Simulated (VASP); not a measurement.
Runs of VASP 6.6.1 on HfO2. The structure is cubic, space group Fm-3m (No. 225). The conventional cell has a = 5.058 Å, b = 5.058 Å, c = 5.058 Å, α = 90.00°, β = 90.00°, γ = 90.00°. Within 2.9 Å of Hf (site symmetry m-3m) lie 8 O at 2.19 Å. Within 2.9 Å of O (site symmetry -43m) lie 4 Hf at 2.19 Å and 6 O at 2.53 Å. 

```tsv
level	k mesh	cutoff (eV)	smearing	grid for exact exchange (PRECFOCK)	share of exact exchange	screening parameter	gap on the mesh (eV)	pressure (GPa)
r2SCAN	6 × 6 × 6	660	gaussian 0.01 eV	-	-	-	4.32	-4.3
r2SCAN	6 × 6 × 6	660	methfessel-paxton 0.2 eV	-	-	-	4.32	-4.3
r2SCAN	6 × 6 × 6	660	fermi-dirac 0.05 eV	-	-	-	4.32	-4.3
r2SCAN	6 × 6 × 6	660	methfessel-paxton 0.5 eV	-	-	-	4.32	-4.3
HSE06	4 × 4 × 4	520	methfessel-paxton 0.001 eV	Normal	0.25	0.2079 1/Å	5.36	-5.3
HSE06	4 × 4 × 4	520	gaussian 0.01 eV	Normal	0.25	0.2079 1/Å	5.36	-5.3
r2SCAN+rVV10	6 × 6 × 6	660	gaussian 0.01 eV	-	-	-	(a)	-5.7
PBE-based screened hybrid with 15 % exact exchange	4 × 4 × 4	520	gaussian 0.01 eV	Normal	0.15	0.1 1/Å	4.96	-2.6
```

Alike in all rows: task single point; potentials or basis VASP PAW PBE potentials, release 64 (Hf_pv, O); no spin polarisation; cell as given.

Question: Estimate the missing entries.

Answer: (a) 4.28.

Caveats: some runs use coarse meshes; the PAW data sets were made with another functional, which shifts forces and pressure a little; spin-orbit coupling is left out, which moves the levels of the heavy elements; the cell stands under tension (at least some runs).

A k mesh can miss the band edges, and the runs leave out spin-orbit coupling on Hf.

Time and hardware: 8 timed runs behind this (inputs of 3 atoms) needed 40 s to 6.7 min of wall time each (median 92 s), on one MPI rank of various Intel Xeon processors. Among them: r2SCAN single point (4 runs), 40 to 85 s each; HSE06 single point (2 runs), 6.5 to 6.7 min each. Launch command: `mpirun -np 1 vasp_std > vasp.out`. The times give a sense of scale, and aren't a controlled comparison. The hosts were shared with other jobs, which can slow a run.
